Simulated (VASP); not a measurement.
A run of VASP 6.6.1 is set up as follows.

Contents of INCAR:

```
SYSTEM = Ti
PREC = Accurate
ENCUT = 500
EDIFF = 1E-6
ISMEAR = 0
SIGMA = 0.1
LREAL = .False.
LASPH = .True.
NELM = 120
ALGO = Normal
ISIF = 2
LWAVE = .False.
LCHARG = .False.
GGA = PE
NBANDS = 19
GGA_COMPAT = .False.
```

KPOINTS

```
regular mesh
0
Gamma
  18 18 10
  0 0 0
```

Contents of POSCAR:

```
Ti
1.0
    2.9387565290      0.0000000000      0.0000000000
   -1.4693782645      2.5450378096      0.0000000000
    0.0000000000      0.0000000000      4.6492623849
Ti
2
Direct
    0.3333333333      0.6666666667      0.2500000000
    0.6666666667      0.3333333333      0.7500000000
```

Potentials or basis: VASP PAW PBE potentials, release 64 (Ti_sv).

The run is started by

```console
$ cat potpaw_PBE.64/Ti_sv/POTCAR > POTCAR
$ mpirun -np 1 vasp_std > vasp.out
```

Problem. Estimate the pressure.

Solution. -0.3 GPa.

Problem. Estimate the band gap on the k mesh.

Solution. Zero (bands 12 and 13 overlap by 1.10 eV).

Cost: the PBE single point behind this (2 atoms in its input) took 2.8 min on one MPI rank of Intel Xeon 8481C. The host was shared with other jobs, which can slow a run.
